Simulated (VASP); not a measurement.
# Zr3B (Pm-3m) in VASP: further runs

Zr3B is run at these levels: PBE; tasks: single point, relaxation of cell and atoms.

Program: VASP 6.6.1. These are calculated values, not measurements. Logs are shortened: lines on timing, memory, paths and dates and some standing lists are left out, and cuts for length are marked.

### 1 The cell of the first run

It takes space group Pm-3m (No. 221, cubic). The conventional cell has a = 4.153 Å, b = 4.153 Å, c = 4.153 Å, α = 90.00°, β = 90.00°, γ = 90.00°. Within 3.9 Å of Zr (site symmetry 4/mmm) lie 8 Zr at 2.94 Å and 4 B at 2.94 Å. Within 3.9 Å of B (site symmetry m-3m) lie 12 Zr at 2.94 Å.

### 2 Single point, PBE

Contents of INCAR:

```
SYSTEM = Zr3B
PREC = Accurate ; ENCUT = 520
EDIFF = 1E-6 ; ISMEAR = 0
SIGMA = 0.1 ; LREAL = .FALSE.
LASPH = .TRUE. ; NELM = 100
ALGO = Fast ; ISIF = 2
LWAVE = .FALSE. ; LCHARG = .FALSE.
GGA = PE ; NBANDS = 28
```

Contents of KPOINTS:

```
regular mesh
0
G
  12 12 12
  0 0 0
```

Contents of POSCAR:

```
Zr3B
1.0
    4.1529367662      0.0000000000      0.0000000000
    0.0000000000      4.1529367662      0.0000000000
    0.0000000000      0.0000000000      4.1529367662
Zr B
3 1
Direct
    0.0000000000      0.5000000000      0.5000000000
    0.5000000000      0.0000000000      0.5000000000
    0.5000000000      0.5000000000      0.0000000000
    0.0000000000      0.0000000000      0.0000000000
```

Potentials or basis: VASP PAW PBE potentials, release 64 (Zr_sv, B).

Started as:

```bash
$ cat potpaw_PBE.64/Zr_sv/POTCAR potpaw_PBE.64/B/POTCAR > POTCAR
$ mpirun -np 1 vasp_std > vasp.out
```

OUTCAR:

```text
SYSTEM = Zr3B
   PREC = Accurate
   ENCUT = 520
   EDIFF = 1E-6
   ISMEAR = 0
   LREAL = .FALSE.
   LASPH = .TRUE.
   NELM = 100
   ISIF = 2
   GGA = PE

 ion  position               nearest neighbor table
   1  0.000  0.500  0.500-   2 2.94   3 2.94   4 2.94   3 2.94   4 2.94   2 2.94   4 2.94   4 2.94
                             2 2.94   3 2.94   3 2.94   2 2.94
   2  0.500  0.000  0.500-   1 2.94   3 2.94   4 2.94   3 2.94   4 2.94   1 2.94   3 2.94   3 2.94
                             1 2.94   4 2.94   4 2.94   1 2.94
   3  0.500  0.500  0.000-   1 2.94   2 2.94   4 2.94   1 2.94   2 2.94   2 2.94   4 2.94   2 2.94
                             1 2.94   4 2.94   1 2.94   4 2.94
   4  0.000  0.000  0.000-   1 2.94   2 2.94   3 2.94   1 2.94   2 2.94   1 2.94   3 2.94   1 2.94
                             2 2.94   3 2.94   2 2.94   3 2.94

  LATTYP: Found a simple cubic cell.
 ALAT       =     4.1529367662

  Lattice vectors:

 A1 = (   4.1529367662,   0.0000000000,   0.0000000000)
 A2 = (   0.0000000000,   4.1529367662,   0.0000000000)
 A3 = (   0.0000000000,   0.0000000000,   4.1529367662)

Analysis of symmetry for initial positions (statically):
=====================================================================
 Subroutine PRICEL returns:
 Original cell was already a primitive cell.

 Routine SETGRP: Setting up the symmetry group for a
 simple cubic supercell.

 Subroutine GETGRP returns: Found 48 space group operations
 (whereof 48 operations were pure point group operations)
 out of a pool of 48 trial point group operations.

The static configuration has the point symmetry O_h .

Analysis of symmetry for dynamics (positions and initial velocities):
=====================================================================
 Subroutine PRICEL returns:
 Original cell was already a primitive cell.

 Routine SETGRP: Setting up the symmetry group for a
 simple cubic supercell.

 Subroutine GETGRP returns: Found 48 space group operations
 (whereof 48 operations were pure point group operations)
 out of a pool of 48 trial point group operations.

The dynamic configuration has the point symmetry O_h .

 Subroutine INISYM returns: Found 48 space group operations
 (whereof 48 operations are pure point group operations),
 and found     1 'primitive' translations

----------------------------------------------------------------------------------------

                                     Primitive cell

  volume of cell :      71.6252

  direct lattice vectors                    reciprocal lattice vectors
[... 95 lines left out ...]
   IBRION =     -1    ionic relax: 0-MD 1-quasi-New 2-CG
   NFREE  =      0    steps in history (QN), initial steepest desc. (CG)
   ISIF   =      2    stress and relaxation
   ISYM   =      2    0-nonsym 1-usesym 2-fastsym
   POTIM  = 0.5000    time-step for ionic-motion
   TEBEG  =    0.0;   TEEND  =   0.0 temperature during run
   PSTRESS=    0.0 pullay stress
   NELECT =      39.0000    total number of electrons
   NUPDOWN=      -1.0000    fix difference up-down
   EMIN   =  10.00;   EMAX   =-10.00  energy-range for DOS
   EFERMI =   0.00;   METHOD = LEGACY
   ISMEAR =     0;   SIGMA  =   0.10  broadening in eV -4-tet -1-fermi 0-gaus
   EFERMI_NEDOS =   21; number of points for ismear=-14 and -15
   IALGO  =     68    algorithm
   IMIX   =      4    mixing-type and parameters
     AMIX     =   0.40;   BMIX     =  1.00
     AMIX_MAG =   1.60;   BMIX_MAG =  1.00
  volume/ion in A,a.u.               =      17.91       120.84
  Fermi-wavevector in a.u.,A,eV,Ry     =   1.336824  2.526232 24.314967  1.787100
  Thomas-Fermi vector in A             =   2.465421
   LORBIT       =      0    0 simple, 1 ext, 2 COOP (PROOUT), +10 PAW based schemes
   GGA     = PE    functional components
   LHFCALC =     F    Hartree Fock is set to
   AEXX    =    0.0000 exact exchange contribution
   IVDW    =     0    specifies the selected vdW correction
   LEPSILON=     F    determine dielectric tensor
   LRPA    =     F    only Hartree local field effects (RPA)
 non-spin polarized calculation
 RMM-DIIS sequential band-by-band and
 Gauss-broadening in eV      SIGMA  =   0.10
  energy-cutoff  :      520.00
  volume of cell :       71.63
 maximum number of plane-waves:      1956
 NGX is ok and might be reduce to    32

 number of electron      39.0000001 magnetization

 Free energy of the ion-electron system (eV)
  ---------------------------------------------------
  ext. energy  EPLUGINS =         0.00000000
  ---------------------------------------------------
  free energy    TOTEN  =       -31.41629789 eV

  energy without entropy =      -31.40201104  energy(sigma->0) =      -31.40915447

 E-fermi :   9.3843     XC(G=0): -11.5268

 val. band max:        9.3709140113   @ k =   0.3333   0.1667   0.0833
 cond. band min:       9.3948228073   @ k =   0.3333   0.1667   0.0000
 fundamental gap:      0.0239087960
 Fermi energy:         9.3843022112

 k-point     1 :       0.0000    0.0000    0.0000
  band No.  band energies     occupation
      1     -39.2123      2.00000
      2     -38.8275      2.00000
      3     -38.8275      2.00000
      4     -17.8010      2.00000
      5     -17.8010      2.00000
      6     -17.8010      2.00000
[... 733 lines left out ...]
     27      13.3751      0.00000
     28      13.4578      0.00000

 [... further k-points ...]

------------------------ aborting loop because EDIFF is reached ----------------------------------------

  FORCE on cell =-STRESS in cart. coord.  units (eV):
  Direction    XX          YY          ZZ          XY          YZ          ZX
  --------------------------------------------------------------------------------------
  -------------------------------------------------------------------------------------
  Total        0.0389936      0.0389936      0.0389936     -0.0000000     -0.0000000      0.0000000
  in kB        0.8722444      0.8722444      0.8722444     -0.0000000     -0.0000000      0.0000000
  external PRESSURE =       0.8722444 kB  Pullay stress =       0.0000000 kB

 VOLUME and BASIS-vectors are now :
 -----------------------------------------------------------------------------
  energy-cutoff  :      520.00
  volume of cell :       71.63
      direct lattice vectors                 reciprocal lattice vectors
     4.152936766  0.000000000  0.000000000     0.240793457  0.000000000  0.000000000
     0.000000000  4.152936766  0.000000000     0.000000000  0.240793457  0.000000000
     0.000000000  0.000000000  4.152936766     0.000000000  0.000000000  0.240793457

 POSITION                                       TOTAL-FORCE (eV/Angst)
 -----------------------------------------------------------------------------------
      0.00000      2.07647      2.07647         0.000000      0.000000      0.000000
      2.07647      0.00000      2.07647         0.000000      0.000000      0.000000
      2.07647      2.07647      0.00000         0.000000      0.000000      0.000000
      0.00000      0.00000      0.00000         0.000000      0.000000      0.000000
 -----------------------------------------------------------------------------------
    total drift:                                0.000000     -0.000000     -0.000000

  FREE ENERGIE OF THE ION-ELECTRON SYSTEM (eV)
  ---------------------------------------------------
  free  energy   TOTEN  =       -31.4162978925 eV

  energy  without entropy=      -31.4020110444  energy(sigma->0) =      -31.40915447
```

OSZICAR:

```text
N       E                     dE             d eps       ncg     rms          rms(c)
DAV:   1     0.368406737646E+03    0.36841E+03   -0.20711E+04  4704   0.138E+03
DAV:   2    -0.231364696190E+01   -0.37072E+03   -0.36205E+03  5192   0.408E+02
DAV:   3    -0.314905496742E+02   -0.29177E+02   -0.28605E+02  8368   0.826E+01
[... 11 lines left out ...]
RMM:  15    -0.314162885522E+02   -0.10593E-04   -0.10479E-04  7920   0.369E-02    0.812E-03
RMM:  16    -0.314162933066E+02   -0.47544E-05   -0.44240E-05  7273   0.241E-02    0.134E-02
RMM:  17    -0.314162960583E+02   -0.27516E-05   -0.19521E-05  6709   0.168E-02    0.117E-02
RMM:  18    -0.314162973209E+02   -0.12626E-05   -0.90764E-06  6135   0.131E-02    0.106E-02
RMM:  19    -0.314162978925E+02   -0.57162E-06   -0.46506E-06  5302   0.947E-03
   1 F= -.31416298E+02 E0= -.31409154E+02  d E =-.142868E-01
```

It took 4.8 min on 1 thread of Oxide Virtual Turin-like, shared host; peak memory 0.24 GiB.

Results:

```yaml
Free_energy: -31.4163 eV
Pressure: 0.1 GPa
Band_gap_on_the_k_mesh: zero (an odd number of electrons rules out a gap without spin polarisation)
```

### 3 Relaxation of cell and atoms, PBE

Contents of INCAR:

```
SYSTEM = Zr3B
PREC = Accurate
ENCUT = 600
EDIFF = 1E-6
ISMEAR = 0
SIGMA = 0.1
LREAL = .False.
LASPH = .True.
NELM = 100
ALGO = Fast
ISIF = 3
LWAVE = .False.
LCHARG = .False.
GGA = PE
IBRION = 2
NSW = 100
EDIFFG = -0.01
```

Contents of KPOINTS:

```
Automatic mesh
0
Gamma
  12 12 12
  0 0 0
```

Contents of POSCAR:

```
Zr3B
1.0
    4.1517765615      0.0000000000      0.0000000000
    0.0000000000      4.1517765615      0.0000000000
    0.0000000000      0.0000000000      4.1517765615
Zr B
3 1
Direct
    0.0000000000      0.5000000000      0.5000000000
    0.5000000000      0.0000000000      0.5000000000
    0.5000000000      0.5000000000      0.0000000000
    0.0000000000      0.0000000000      0.0000000000
```

Potentials or basis: VASP PAW PBE potentials, release 64 (Zr_sv, B).

Started as:

```bash
$ cat potpaw_PBE.64/Zr_sv/POTCAR potpaw_PBE.64/B/POTCAR > POTCAR
$ mpirun -np 1 vasp_std > vasp.out
```

OUTCAR:

```text
SYSTEM = Zr3B
   PREC = Accurate
   ENCUT = 600
   EDIFF = 1E-6
   ISMEAR = 0
   LREAL = .False.
   LASPH = .True.
   NELM = 100
   ISIF = 3
   GGA = PE
   IBRION = 2
   NSW = 100
   EDIFFG = -0.01

 ion  position               nearest neighbor table
   1  0.000  0.500  0.500-   2 2.94   3 2.94   4 2.94   3 2.94   4 2.94   2 2.94   4 2.94   4 2.94
                             2 2.94   3 2.94   3 2.94   2 2.94
   2  0.500  0.000  0.500-   1 2.94   3 2.94   4 2.94   3 2.94   4 2.94   1 2.94   3 2.94   3 2.94
                             1 2.94   4 2.94   4 2.94   1 2.94
   3  0.500  0.500  0.000-   1 2.94   2 2.94   4 2.94   1 2.94   2 2.94   2 2.94   4 2.94   2 2.94
                             1 2.94   4 2.94   1 2.94   4 2.94
   4  0.000  0.000  0.000-   1 2.94   2 2.94   3 2.94   1 2.94   2 2.94   1 2.94   3 2.94   1 2.94
                             2 2.94   3 2.94   2 2.94   3 2.94

  LATTYP: Found a simple cubic cell.
 ALAT       =     4.1517765615

  Lattice vectors:

 A1 = (   4.1517765615,   0.0000000000,   0.0000000000)
 A2 = (   0.0000000000,   4.1517765615,   0.0000000000)
 A3 = (   0.0000000000,   0.0000000000,   4.1517765615)

Analysis of symmetry for initial positions (statically):
=====================================================================
 Subroutine PRICEL returns:
 Original cell was already a primitive cell.

 Routine SETGRP: Setting up the symmetry group for a
[... 183 lines left out ...]
  Total        0.0757936      0.0757936      0.0757936      0.0000000     -0.0000000     -0.0000000
  in kB        1.6968413      1.6968413      1.6968413      0.0000000     -0.0000000     -0.0000000
  external PRESSURE =       1.6968413 kB  Pullay stress =       0.0000000 kB
[... 63 lines left out ...]
--------------------------------------- Ionic step        3  -------------------------------------------

 number of electron      39.0000000 magnetization

 Free energy of the ion-electron system (eV)
  ---------------------------------------------------
  ext. energy  EPLUGINS =         0.00000000
  ---------------------------------------------------
  free energy    TOTEN  =       -31.41692435 eV

  energy without entropy =      -31.40262905  energy(sigma->0) =      -31.40977670

 E-fermi :   9.3761     XC(G=0): -11.5237

 val. band max:        9.3630807233   @ k =   0.3333   0.1667   0.0833
 cond. band min:       9.3870315536   @ k =   0.3333   0.1667   0.0000
 fundamental gap:      0.0239508303
 Fermi energy:         9.3761178295

 k-point     1 :       0.0000    0.0000    0.0000
  band No.  band energies     occupation
      1     -39.2209      2.00000
      2     -38.8371      2.00000
      3     -38.8371      2.00000
      4     -17.8088      2.00000
      5     -17.8088      2.00000
      6     -17.8088      2.00000
[... 613 lines left out ...]
     22      11.0865      0.00000
     23      11.1557      0.00000

 [... further k-points ...]

------------------------ aborting loop because EDIFF is reached ----------------------------------------

  FORCE on cell =-STRESS in cart. coord.  units (eV):
  Direction    XX          YY          ZZ          XY          YZ          ZX
  --------------------------------------------------------------------------------------
  -------------------------------------------------------------------------------------
  Total       -0.0011614     -0.0011614     -0.0011614     -0.0000000      0.0000000     -0.0000000
  in kB       -0.0259611     -0.0259611     -0.0259611     -0.0000000      0.0000000     -0.0000000
  external PRESSURE =      -0.0259611 kB  Pullay stress =       0.0000000 kB
[... 19 lines left out ...]
  FREE ENERGIE OF THE ION-ELECTRON SYSTEM (eV)
  ---------------------------------------------------
  free  energy   TOTEN  =       -31.4169243493 eV

  energy  without entropy=      -31.4026290535  energy(sigma->0) =      -31.40977670

 reached required accuracy - stopping structural energy minimisation
```

OSZICAR:

```text
N       E                     dE             d eps       ncg     rms          rms(c)
DAV:   1     0.427275133319E+03    0.42728E+03   -0.23045E+04  3864   0.188E+03
DAV:   2     0.182489232587E+01   -0.42545E+03   -0.42181E+03  4513   0.505E+02
DAV:   3    -0.310745211826E+02   -0.32899E+02   -0.32382E+02  6986   0.104E+02
[... 31 lines left out ...]
RMM:   3    -0.314169033873E+02    0.51841E-04   -0.52833E-04  4508   0.159E-01    0.451E-02
RMM:   4    -0.314169214279E+02   -0.18041E-04   -0.11356E-04  4981   0.581E-02    0.118E-02
RMM:   5    -0.314169197869E+02    0.16410E-05   -0.46780E-05  4856   0.412E-02    0.137E-02
RMM:   6    -0.314169223308E+02   -0.25439E-05   -0.91777E-06  3983   0.174E-02    0.640E-03
RMM:   7    -0.314169236523E+02   -0.13215E-05   -0.43915E-06  3175   0.106E-02    0.497E-03
RMM:   8    -0.314169243493E+02   -0.69699E-06   -0.11881E-06  2368   0.807E-03
   3 F= -.31416924E+02 E0= -.31409777E+02  d E =-.560927E-04
```

CONTCAR:

```text
Zr3B
   1.00000000000000
     4.1538827983775697    0.0000000000000000   -0.0000000000000000
     0.0000000000000000    4.1538827983775697    0.0000000000000000
    -0.0000000000000000   -0.0000000000000000    4.1538827983775697
  Zr              B
     3     1
Direct
     0.0000000000000000    0.5000000000000000    0.5000000000000000
     0.5000000000000000    0.0000000000000000    0.5000000000000000
     0.5000000000000000    0.5000000000000000    0.0000000000000000
     0.0000000000000000    0.0000000000000000    0.0000000000000000

  0.00000000E+00  0.00000000E+00  0.00000000E+00
  0.00000000E+00  0.00000000E+00  0.00000000E+00
  0.00000000E+00  0.00000000E+00  0.00000000E+00
  0.00000000E+00  0.00000000E+00  0.00000000E+00
```

Run time: 13 min. Hardware: 1 thread of Oxide Virtual Turin-like, shared host; peak memory 0.28 GiB.

Results:

- Free energy: -31.4169 eV
- Relaxed volume: 17.92 Å³/atom
- Relaxed cell: a = 4.154 Å, b = 4.154 Å, c = 4.154 Å, α = 90.00°, β = 90.00°, γ = 90.00°
- Space group after relaxing (to 0.1 Å): Pm-3m (No. 221)
- Energy gained by relaxing: 0.0 meV/atom
- Ionic steps: 3
- Pressure after relaxing: 0.0 GPa
- Band gap on the k mesh: zero (an odd number of electrons rules out a gap without spin polarisation)

Final structure:
```yaml
crystal:
  lattice:
    - [4.15388, 0.00000, 0.00000]
    - [0.00000, 4.15388, 0.00000]
    - [0.00000, 0.00000, 4.15388]
  atoms:
    - { symbol: Zr, position: [0.00000, 0.50000, 0.50000] }
    - { symbol: Zr, position: [0.50000, 0.00000, 0.50000] }
    - { symbol: Zr, position: [0.50000, 0.50000, 0.00000] }
    - { symbol: B, position: [0.00000, 0.00000, 0.00000] }
```

The gap in the log of VASP goes by the Fermi energy; the results here count the filled bands.